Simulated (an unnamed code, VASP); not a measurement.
# AlAs: VASP beside the unnamed code

```
Al As
1.0
     0.00000    2.82093    2.82093
     2.82093    0.00000    2.82093
     2.82093    2.82093    0.00000
Al As
1 1
Direct
  0.00000 0.00000 0.00000
  0.75000 0.75000 0.75000
```

Change from the starting cell: volume scaled by 0.99.

Alike in both runs: task single point; functional PBEsol; k mesh 10 × 10 × 10; occupations fermi-dirac, width 0.05 eV; no spin polarisation.

|  | VASP | unnamed code |
| --- | --- | --- |
| version | VASP 6.6.1 | unnamed code |
| potentials or method | VASP PAW PBE potentials, release 64 (Al, As), cutoff 500 eV | all-electron LAPW, scalar-relativistic |

The unnamed code gave:

- pressure (GPa): 1.3

Q: Which values does VASP return?

A: Pressure (GPa): 1.6.

VASP's potentials were made for PBE, not for PBEsol. The unnamed code ran all-electron here, and VASP with PAW potentials.

Time and hardware:

- unnamed code: 23 s of wall time on 1 thread of an Arm Neoverse V1, started by `dft run input.yaml --threads 1 --pin off --max-ram 3072MiB --backend cpu --events-out ev --progress --plain --runs-dir out`.

Each time is that of a single run on a host shared with other jobs, which can slow it. A run may also have computed things that aren't shown. The unnamed code was a development build. These times show the scale of the cost.
